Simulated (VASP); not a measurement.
The system is NbC.

```
CELL_PARAMETERS angstrom
0.00000 2.23455 2.23455
2.23455 0.00000 2.23455
2.23455 2.23455 0.00000
ATOMIC_POSITIONS crystal
Nb 0.00000 0.00000 0.00000
C 0.50000 0.50000 0.50000
```

| Item | Value |
| --- | --- |
| Program | VASP 6.6.1 |
| Task | relaxation of cell and atoms |
| Functional | LDA |
| Potentials or basis | VASP PAW LDA potentials, release 64 (Nb_sv, C) |
| Cutoff | 600 eV |
| k mesh | 11 × 11 × 11 |
| Occupations | methfessel-paxton, width 0.1 eV |
| Spin | no spin polarisation |

At the start: pressure -9.0 GPa; volume 11.16 Å³/atom.

Q: How do energy, volume and symmetry change on relaxing?

A: Over 4 steps the energy falls by 9.1 meV/atom and the volume is 10.84 Å³/atom (-2.8 %); space group Fm-3m (No. 225, to 0.1 Å) before and after.

Step by step:
| step | energy change (eV) | largest force (eV/Å) | pressure (GPa) | volume (Å³) |
| --- | --- | --- | --- | --- |
| 1 | 0.0000 | 0.0000 | -8.98 | 22.32 |
| 2 | 0.0763 | 0.0000 | 24.03 | 20.36 |
| 3 | -0.0181 | 0.0000 | -0.23 | 21.70 |
| 4 | -0.0181 | 0.0000 | -0.01 | 21.69 |

Final structure:
```yaml
crystal:
  lattice:
    - [0.00000, 2.21333, 2.21333]
    - [2.21333, 0.00000, 2.21333]
    - [2.21333, 2.21333, 0.00000]
  atoms:
    - { symbol: Nb, position: [0.00000, 0.00000, 0.00000] }
    - { symbol: C, position: [0.50000, 0.50000, 0.50000] }
```

Caveat: an odd number of electrons without spin polarisation forces a metal; a magnetic or distorted state may lie lower.

The LDA cell relaxation behind this (2 atoms in its input) took 2.3 min of wall time on one MPI rank of Intel Xeon 8259CL. The command was `mpirun -np 1 vasp_std > vasp.out`. The host was shared with other jobs.
